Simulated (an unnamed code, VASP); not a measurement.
## AlPt: VASP beside the unnamed code

File INCAR:

```
  PREC = Accurate
  ENCUT = 520
  EDIFF = 1E-6
  ISMEAR = -1
  SIGMA = 0.05
  LREAL = F
  LASPH = T
  NELM = 80
  ALGO = Fast
  ISIF = 2
  LWAVE = F
  LCHARG = F
  GGA = PS
  NBANDS = 14
```

KPOINTS

```
Automatic mesh
0
Gamma
  9 9 9
```

Contents of POSCAR:

```
AlPt
1.0
    3.1120204112      0.0000000000      0.0000000000
    0.0000000000      3.1120204112      0.0000000000
    0.0000000000      0.0000000000      3.1120204112
Pt Al
1 1
Direct
    0.5000000000      0.5000000000      0.5000000000
    0.0000000000      0.0000000000      0.0000000000
```

File input.yaml:

```yaml
crystal:
  lattice:
    - [3.1120204112, 0.0, 0.0]
    - [0.0, 3.1120204112, 0.0]
    - [0.0, 0.0, 3.1120204112]
  atoms:
    - { symbol: Pt, position: [0.5, 0.5, 0.5] }
    - { symbol: Al, position: [0.0, 0.0, 0.0] }
kpoints:
  mp_grid: { grid: [9, 9, 9] }
scf:
  occupations: { method: fermi_dirac, width: 0.05 }
hamiltonian:
  xc: pbesol
  pseudopotentials: { kind: all_electron, lapw: { basis_error: 0.0005 } }
output:
  forces: true
  stress: true
  eigenvalues: true
```

Change from the starting cell: volume scaled by 1.02.

Alike in both runs: task single point; functional PBEsol; k mesh 9 × 9 × 9; occupations fermi-dirac, width 0.05 eV; no spin polarisation.

```csv
,VASP,unnamed code
version,VASP 6.6.1,unnamed code
potentials or method,"VASP PAW PBE potentials, release 64 (Pt, Al), cutoff 520 eV","all-electron LAPW, scalar-relativistic"
```

The unnamed code gave:

| Property | Result |
| --- | --- |
| gap on the k mesh at the Fermi level (eV) | none |
| pressure (GPa) | -9.0 |

**Question.** Estimate VASP's values.

**Answer.** gap on the k mesh at the Fermi level (eV): none; pressure (GPa): -9.1.

VASP's potentials were made for PBE, not for PBEsol. A gap of «none» marks a metal or a gap that the smearing closes. The unnamed code ran all-electron here, and VASP with PAW potentials.

Neither program's run includes spin-orbit coupling.

Cost of the runs:

|  | VASP | unnamed code |
| --- | --- | --- |
| wall time | not given | 9.9 s |
| run on | 1 core | 1 thread |
| processor | Intel Xeon 8259CL | Arm Neoverse V1 |
| launch command | `mpirun -np 1 vasp_std > vasp.out` | `dft run input.yaml --threads 1 --pin off --max-ram 3072MiB --backend cpu --events-out ev --progress --plain --runs-dir out` |

Each time is that of a single run on a host shared with other jobs, which can slow it. A time includes anything else that the run computed. The unnamed code was a development build. These times show the scale of the cost.
